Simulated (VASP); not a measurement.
# In15GaP16 (a cell with a defect) in VASP: single point with PBE

Aim: the single point of In15GaP16 (a cell with a defect) with PBE.

Everything below comes from runs of VASP 6.6.1. Logs are shortened: lines on timing, memory, paths and dates and some standing lists are left out, and cuts for length are marked.

## 1. The cell of the first run

The cell holds a defect, 32 atoms: a = 10.323 Å, b = 10.323 Å, c = 10.323 Å, α = 109.47°, β = 109.47°, γ = 109.47°.

## 2. Single point, PBE

INCAR reads:

```
  PREC = Accurate
  ENCUT = 520
  EDIFF = 1E-6
  ISMEAR = 0
  SIGMA = 0.02
  LREAL = Auto
  LASPH = T
  NELM = 80
  ALGO = Normal
  ISIF = 2
  LWAVE = F
  LCHARG = T
  GGA = PE
  LVHAR = T
  NBANDS = 166
  KPAR = 4
```

KPOINTS reads:

```
Automatic mesh
0
Gamma
  4 4 4
  0.5 0.5 0.5
```

POSCAR reads:

```
In15GaP16
1.0
   -5.9597880289      5.9597880289      5.9597880289
    5.9597880289     -5.9597880289      5.9597880289
    5.9597880289      5.9597880289     -5.9597880289
Ga In P
1 15 16
Direct
    0.5000000000      0.5000000000      0.0000000000
    0.5000000000      0.7482702915      0.7527700129
    0.5000000000      0.0000000000      0.5000000000
    0.7482702915      0.2527700129      0.0000000000
    0.5000000000      0.2527700129      0.2482702915
    0.7482702915      0.5000000000      0.7527700129
    0.7472299871      0.7472299871      0.4955002787
    0.0000000000      0.0000000000      0.0000000000
    0.7472299871     -0.0044997213      0.2472299871
    0.0044997213      0.2517297085      0.7517297085
    0.0000000000      0.5000000000      0.5000000000
    0.2527700129      0.7482702915      0.0000000000
   -0.0044997213      0.7472299871      0.2472299871
    0.2517297085      0.0044997213      0.7517297085
    0.2517297085      0.2517297085      0.5044997213
    0.2527700129      0.5000000000      0.2482702915
    0.2639595989      0.5000000000      0.0000000000
    0.2507894775      0.7524341817      0.7507894775
    0.2475658183     -0.0016447042      0.4983552958
    0.5000000000      0.2639595989      0.0000000000
    0.2507894775      0.2507894775      0.2524341817
    0.5000000000      0.5000000000      0.7639595989
    0.5000000000      0.7492105225      0.5016447042
    0.7492105225      0.0016447042      0.0000000000
    0.5000000000      0.0016447042      0.2492105225
    0.7524341817      0.2507894775      0.7507894775
    0.7492105225      0.5000000000      0.5016447042
    0.0016447042      0.7492105225      0.0000000000
    0.7360404011      0.7360404011      0.2360404011
   -0.0016447042     -0.0016447042      0.7475658183
   -0.0016447042      0.2475658183      0.4983552958
    0.0016447042      0.5000000000      0.2492105225
```

Potentials or basis: VASP PAW PBE potentials, release 64 (Ga_d, In_d, P).

On the command line:

```sh
$ cat potpaw_PBE.64/Ga_d/POTCAR potpaw_PBE.64/In_d/POTCAR potpaw_PBE.64/P/POTCAR > POTCAR
$ mpirun -np 4 vasp_std > vasp.out
```

OUTCAR:

```text
PREC = Accurate
   ENCUT = 520
   EDIFF = 1E-6
   ISMEAR = 0
   LREAL = Auto
   LASPH = T
   NELM = 80
   ISIF = 2
   GGA = PE

 ion  position               nearest neighbor table
   1  0.500  0.500  0.000-  17 2.44  20 2.44  22 2.44  29 2.44
   2  0.500  0.748  0.753-  18 2.58  24 2.58  23 2.60  22 2.60
   3  0.500  0.000  0.500-  23 2.59  25 2.59  26 2.59  19 2.59
   4  0.748  0.253  0.000-  26 2.58  32 2.58  24 2.60  20 2.60
   5  0.500  0.253  0.248-  21 2.58  27 2.58  25 2.60  20 2.60
   6  0.748  0.500  0.753-  26 2.58  28 2.58  27 2.60  22 2.60
[... 24 lines left out ...]
  31  0.998  0.248  0.498-  10 2.58  15 2.58  11 2.59   9 2.60
  32  0.002  0.500  0.249-  13 2.58   4 2.58  11 2.59  16 2.60

  LATTYP: Found a body centered cubic cell.
 ALAT       =    11.9195760578

  Lattice vectors:

 A1 = (  -5.9597880289,   5.9597880289,   5.9597880289)
 A2 = (   5.9597880289,  -5.9597880289,   5.9597880289)
 A3 = (   5.9597880289,   5.9597880289,  -5.9597880289)

Analysis of symmetry for initial positions (statically):
=====================================================================
 Subroutine PRICEL returns:
 Original cell was already a primitive cell.

 Routine SETGRP: Setting up the symmetry group for a
 body centered cubic supercell.

 Subroutine GETGRP returns: Found 24 space group operations
 (whereof  8 operations were pure point group operations)
 out of a pool of 48 trial point group operations.

The static configuration has the point symmetry D_2d.
 The point group associated with its full space group is T_d .

Analysis of symmetry for dynamics (positions and initial velocities):
=====================================================================
 Subroutine PRICEL returns:
 Original cell was already a primitive cell.

 Routine SETGRP: Setting up the symmetry group for a
 body centered cubic supercell.

 Subroutine GETGRP returns: Found 24 space group operations
 (whereof  8 operations were pure point group operations)
 out of a pool of 48 trial point group operations.

The dynamic configuration has the point symmetry D_2d.
 The point group associated with its full space group is T_d .

 Subroutine INISYM returns: Found 24 space group operations
 (whereof  8 operations are pure point group operations),
 and found     1 'primitive' translations

----------------------------------------------------------------------------------------

                                     Primitive cell

  volume of cell :     846.7446

  direct lattice vectors                    reciprocal lattice vectors
    -5.959788029  5.959788029  5.959788029     0.000000000  0.083895601  0.083895601
     5.959788029 -5.959788029  5.959788029     0.083895601  0.000000000  0.083895601
     5.959788029  5.959788029 -5.959788029     0.083895601  0.083895601  0.000000000

  length of vectors
    10.322655668 10.322655668 10.322655668     0.118646297  0.118646297  0.118646297

  position of ions in fractional coordinates (direct lattice)
     0.500000000  0.500000000  0.000000000
     0.500000000  0.748270291  0.752770013
     0.500000000  0.000000000  0.500000000
     0.748270291  0.252770013  0.000000000
     0.500000000  0.252770013  0.248270291
     0.748270291  0.500000000  0.752770013
[... 24 lines left out ...]
     0.998355296  0.247565818  0.498355296
     0.001644704  0.500000000  0.249210523

  ion indices of the primitive-cell ions
   primitive index   ion index
                 1           1
                 2           2
                 3           3
                 4           4
                 5           5
                 6           6
[... 24 lines left out ...]
                31          31
                32          32

----------------------------------------------------------------------------------------

 KPOINTS: Automatic mesh

Automatic generation of k-mesh.
 Grid dimensions read from file:
 generate k-points for:    4    4    4

 Generating k-lattice:

  Cartesian coordinates                     Fractional coordinates (reciprocal lattice)
     0.000000000  0.020973900  0.020973900     0.250000000  0.000000000  0.000000000
     0.020973900  0.000000000  0.020973900     0.000000000  0.250000000  0.000000000
     0.020973900  0.020973900  0.000000000     0.000000000  0.000000000  0.250000000

  Length of vectors
     0.029661574  0.029661574  0.029661574

  Shift w.r.t. Gamma in fractional coordinates (k-lattice)
     0.500000000  0.500000000  0.500000000

 Subroutine IBZKPT returns following result:
 ===========================================

 Found      6 irreducible k-points:

 Following reciprocal coordinates:
            Coordinates               Weight
  0.125000  0.125000  0.125000      8.000000
  0.375000  0.125000  0.125000     12.000000
 -0.125000  0.125000  0.125000      6.000000
 -0.375000  0.375000  0.125000     24.000000
 -0.375000 -0.375000  0.125000      8.000000
 -0.375000  0.375000  0.375000      6.000000
   k-points           NKPTS =      6   k-points in BZ     NKDIM =      6   number of bands    NBANDS=    166
   number of dos      NEDOS =    301   number of ions     NIONS =     32
   total plane-waves  NPLWV = 512000
   dimension x,y,z NGX =    80 NGY =   80 NGZ =   80
   dimension x,y,z NGXF=   160 NGYF=  160 NGZF=  160
   ions per type =               1  15  16
   NGX,Y,Z   is equivalent  to a cutoff of  12.88, 12.88, 12.88 a.u.
   NGXF,Y,Z  is equivalent  to a cutoff of  25.77, 25.77, 25.77 a.u.
 SYSTEM =  unknown system
   PREC   = accura    normal or accurate (medium, high low for compatibility)
   ISTART =      0    job   : 0-new  1-cont  2-samecut
   ICHARG =      2    charge: 1-file 2-atom 10-const
   ISPIN  =      1    spin polarized calculation?
   LNONCOLLINEAR =      F non collinear calculations
   LSORBIT =      F    spin-orbit coupling
   LASPH  =      T    aspherical Exc in radial PAW
   ENCUT  =  520.0 eV  38.22 Ry    6.18 a.u.  19.19 19.19 19.19*2*pi/ulx,y,z
   NELM   =     80;   NELMIN=  2; NELMDL= -5     # of ELM steps
   EDIFF  = 0.1E-05   stopping-criterion for ELM
   LREAL  =      T    real-space projection
   EDIFFG = 0.1E-04   stopping-criterion for IOM
   NSW    =      0    number of steps for IOM
   IBRION =     -1    ionic relax: 0-MD 1-quasi-New 2-CG
   NFREE  =      0    steps in history (QN), initial steepest desc. (CG)
   ISIF   =      2    stress and relaxation
   ISYM   =      2    0-nonsym 1-usesym 2-fastsym
   POTIM  = 0.5000    time-step for ionic-motion
   TEBEG  =    0.0;   TEEND  =   0.0 temperature during run
   PSTRESS=    0.0 pullay stress
   NELECT =     288.0000    total number of electrons
   NUPDOWN=      -1.0000    fix difference up-down
   EMIN   =  10.00;   EMAX   =-10.00  energy-range for DOS
   EFERMI =   0.00;   METHOD = LEGACY
   ISMEAR =     0;   SIGMA  =   0.02  broadening in eV -4-tet -1-fermi 0-gaus
   EFERMI_NEDOS =   21; number of points for ismear=-14 and -15
   IALGO  =     38    algorithm
   IMIX   =      4    mixing-type and parameters
     AMIX     =   0.40;   BMIX     =  1.00
     AMIX_MAG =   1.60;   BMIX_MAG =  1.00
  volume/ion in A,a.u.               =      26.46       178.57
  Fermi-wavevector in a.u.,A,eV,Ry     =   1.142760  2.159502 17.767839  1.305899
  Thomas-Fermi vector in A             =   2.279457
   LORBIT       =      0    0 simple, 1 ext, 2 COOP (PROOUT), +10 PAW based schemes
   GGA     = PE    functional components
   LHFCALC =     F    Hartree Fock is set to
   AEXX    =    0.0000 exact exchange contribution
   IVDW    =     0    specifies the selected vdW correction
   LEPSILON=     F    determine dielectric tensor
   LRPA    =     F    only Hartree local field effects (RPA)
 non-spin polarized calculation
 Gauss-broadening in eV      SIGMA  =   0.02
  energy-cutoff  :      520.00
  volume of cell :      846.74
 maximum number of plane-waves:     22825
 NGX is ok and might be reduce to    80

 number of electron     287.9999990 magnetization

 Free energy of the ion-electron system (eV)
  ---------------------------------------------------
  ext. energy  EPLUGINS =         0.00000000
  ---------------------------------------------------
  free energy    TOTEN  =      -135.12221901 eV

  energy without entropy =     -135.12221901  energy(sigma->0) =     -135.12221901

 E-fermi :   4.5022     XC(G=0):  -9.0396

 val. band max:        4.3718652761   @ k =  -0.1250   0.1250   0.1250
 cond. band min:       5.6169158916   @ k =  -0.1250   0.1250   0.1250
 fundamental gap:      1.2450506155
 Fermi energy:         4.5022113421

 k-point     1 :       0.1250    0.1250    0.1250
  band No.  band energies     occupation
      1      -9.9761      2.00000
      2      -9.9761      2.00000
      3      -9.9761      2.00000
      4      -9.8995      2.00000
      5      -9.8995      2.00000
      6      -9.7070      2.00000
[... 148 lines left out ...]
    155       7.3655      0.00000
    156       7.3655      0.00000

 k-point     2 :       0.3750    0.1250    0.1250
  band No.  band energies     occupation
      1      -9.9761      2.00000
      2      -9.9761      2.00000
      3      -9.9761      2.00000
      4      -9.8995      2.00000
      5      -9.8995      2.00000
      6      -9.6976      2.00000
[... 148 lines left out ...]
    155       7.1060      0.00000
    156       7.1586      0.00000

 k-point     3 :      -0.1250    0.1250    0.1250
  band No.  band energies     occupation
      1      -9.9762      2.00000
      2      -9.9762      2.00000
      3      -9.9762      2.00000
      4      -9.8995      2.00000
      5      -9.8995      2.00000
      6      -9.7131      2.00000
[... 148 lines left out ...]
    155       7.2313      0.00000
    156       7.3784      0.00000

 k-point     4 :      -0.3750    0.3750    0.1250
  band No.  band energies     occupation
      1      -9.9761      2.00000
      2      -9.9761      2.00000
      3      -9.9761      2.00000
      4      -9.8995      2.00000
      5      -9.8995      2.00000
      6      -9.7039      2.00000
[... 148 lines left out ...]
    155       7.2528      0.00000
    156       7.2754      0.00000

 k-point     5 :      -0.3750   -0.3750    0.1250
  band No.  band energies     occupation
      1      -9.9761      2.00000
      2      -9.9761      2.00000
      3      -9.9761      2.00000
      4      -9.8995      2.00000
      5      -9.8995      2.00000
      6      -9.6965      2.00000
[... 148 lines left out ...]
    155       7.5246      0.00000
    156       7.5246      0.00000

 k-point     6 :      -0.3750    0.3750    0.3750
  band No.  band energies     occupation
      1      -9.9761      2.00000
      2      -9.9761      2.00000
      3      -9.9761      2.00000
      4      -9.8994      2.00000
      5      -9.8994      2.00000
      6      -9.6992      2.00000
[... 148 lines left out ...]
    155       7.3643      0.00000
    156       7.5436      0.00000
 [bands above 156 left out]

------------------------ aborting loop because EDIFF is reached ----------------------------------------

  FORCE on cell =-STRESS in cart. coord.  units (eV):
  Direction    XX          YY          ZZ          XY          YZ          ZX
  --------------------------------------------------------------------------------------
  -------------------------------------------------------------------------------------
  Total       -4.5652464     -4.5652464     -4.5652464      0.0000000      0.0000000      0.0000000
  in kB       -8.6381824     -8.6381824     -8.6381824      0.0000000      0.0000000      0.0000000
  external PRESSURE =      -8.6381824 kB  Pullay stress =       0.0000000 kB

 VOLUME and BASIS-vectors are now :
 -----------------------------------------------------------------------------
  energy-cutoff  :      520.00
  volume of cell :      846.74
      direct lattice vectors                 reciprocal lattice vectors
    -5.959788029  5.959788029  5.959788029     0.000000000  0.083895601  0.083895601
     5.959788029 -5.959788029  5.959788029     0.083895601  0.000000000  0.083895601
     5.959788029  5.959788029 -5.959788029     0.083895601  0.083895601  0.000000000

 POSITION                                       TOTAL-FORCE (eV/Angst)
 -----------------------------------------------------------------------------------
      0.00000      0.00000      5.95979         0.000000     -0.000000     -0.000000
      5.96599      3.00671      2.95308        -0.005078     -0.008740      0.008740
      0.00000      5.95979      0.00000        -0.000000     -0.000000     -0.000000
     -2.95308      2.95308      5.96599        -0.008740      0.008740     -0.005078
      0.00620      2.95308      3.00671        -0.005078      0.008740     -0.008740
      3.00671      5.96599      2.95308        -0.008740     -0.005078      0.008740
[... 24 lines left out ...]
     -1.50445      7.44464      4.45533         0.007433     -0.021425      0.007433
      4.45533     -1.48485      1.50445         0.007433      0.021425     -0.007433
 -----------------------------------------------------------------------------------
    total drift:                                0.000044      0.000044      0.000056

  FREE ENERGIE OF THE ION-ELECTRON SYSTEM (eV)
  ---------------------------------------------------
  free  energy   TOTEN  =      -135.1222190100 eV

  energy  without entropy=     -135.1222190100  energy(sigma->0) =     -135.12221901
```

It took 8.6 min on 4 MPI ranks of Intel Xeon 6975P-C (Granite Rapids), shared host; peak memory 1.3 GiB.

What came out:

```
Free energy            : -135.1222 eV
Pressure               : -0.9 GPa
Largest force          : 0.024 eV/Å
Band gap on the k mesh : 1.25 eV
```

Forces in eV/Å, atoms in the order of the input:
```
Ga   0.000  0.000  0.000
In  -0.005 -0.009  0.009
In   0.000  0.000  0.000
In  -0.009  0.009 -0.005
In  -0.005  0.009 -0.009
In  -0.009 -0.005  0.009
In   0.009  0.009  0.005
In   0.000  0.000  0.000
In   0.009  0.005  0.009
In   0.005 -0.009 -0.009
In   0.000  0.000  0.000
In   0.009 -0.009 -0.005
In   0.005  0.009  0.009
In  -0.009  0.005 -0.009
In  -0.009 -0.009  0.005
In   0.009 -0.005 -0.009
P    0.006 -0.006 -0.006
P   -0.007 -0.021 -0.007
P   -0.021  0.007  0.007
P   -0.006  0.006 -0.006
P   -0.007 -0.007 -0.021
P   -0.006 -0.006  0.006
P    0.021 -0.007  0.007
P   -0.007  0.007  0.021
P    0.021  0.007 -0.007
P   -0.021 -0.007 -0.007
P   -0.007  0.021  0.007
P    0.007 -0.007  0.021
P    0.006  0.006  0.006
P    0.007  0.007 -0.021
P    0.007 -0.021  0.007
P    0.007  0.021 -0.007
```

Caveat: spin-orbit coupling is left out, which moves the levels of the heavy elements.
